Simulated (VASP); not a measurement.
Set up this calculation in VASP 6.6.1, as the native input.

* Task: relaxation of cell and atoms
* Functional: PBE
* Potentials or basis: VASP PAW PBE potentials, release 64 (Al, Zn)
* Cutoff: 600 eV
* k mesh: 8 × 8 × 8
* Occupations: gaussian, width 0.1 eV
* Spin: no spin polarisation
* Dipole correction: no
* Further INCAR settings: ALGO = Fast; EDIFF = 1e-06; IBRION = 2; EDIFFG = -0.01; NSW = 100; ISIF = 3

The structure of AlZn3 lies in POSCAR:

```
AlZn3
1.0
    5.0375924976      0.0000000000      0.0000000000
    0.0000000000      5.0375924976      0.0000000000
    0.0000000000      0.0000000000      5.0375924976
Al Zn
2 6
Direct
    0.0000000000      0.0000000000      0.0000000000
    0.5000000000      0.5000000000      0.5000000000
    0.2500000000      0.0000000000      0.5000000000
    0.5000000000      0.7500000000      0.0000000000
    0.7500000000      0.0000000000      0.5000000000
    0.5000000000      0.2500000000      0.0000000000
    0.0000000000      0.5000000000      0.7500000000
    0.0000000000      0.5000000000      0.2500000000
```

The cell was generated, and may not be a known phase.

The input as run:

INCAR

```
SYSTEM = AlZn3
PREC = Accurate
ENCUT = 600
EDIFF = 1E-6
ISMEAR = 0
SIGMA = 0.1
LREAL = .FALSE.
LASPH = .TRUE.
NELM = 80
ALGO = Fast
ISIF = 3
LWAVE = .FALSE.
LCHARG = .FALSE.
GGA = PE
IBRION = 2
NSW = 100
EDIFFG = -0.01
```

KPOINTS

```
Automatic mesh
0
G
  8 8 8
  0 0 0
```

Potentials or basis: VASP PAW PBE potentials, release 64 (Al, Zn).

Command:

```bash
$ cat potpaw_PBE.64/Al/POTCAR potpaw_PBE.64/Zn/POTCAR > POTCAR
$ mpirun -np 1 vasp_std > vasp.out
```

It gave:

```yaml
Relaxed_volume: 16.05 Å³/atom
Relaxed_cell: a = 5.045 Å, b = 5.045 Å, c = 5.045 Å, α = 90.00°, β = 90.00°, γ = 90.00°
Space_group_after_relaxing_to_0.1_Å: Pm-3n (No. 223)
Energy_gained_by_relaxing: 0.0 meV/atom
Ionic_steps: 2
Pressure_after_relaxing: -0.1 GPa
Band_gap_on_the_k_mesh: zero (bands 39 and 40 overlap by 7.55 eV)
```

Wall time 2.7 min on 1 thread of AMD EPYC 9R45 96-Core Processor (Zen 5) (shared host), peak memory 0.33 GiB.
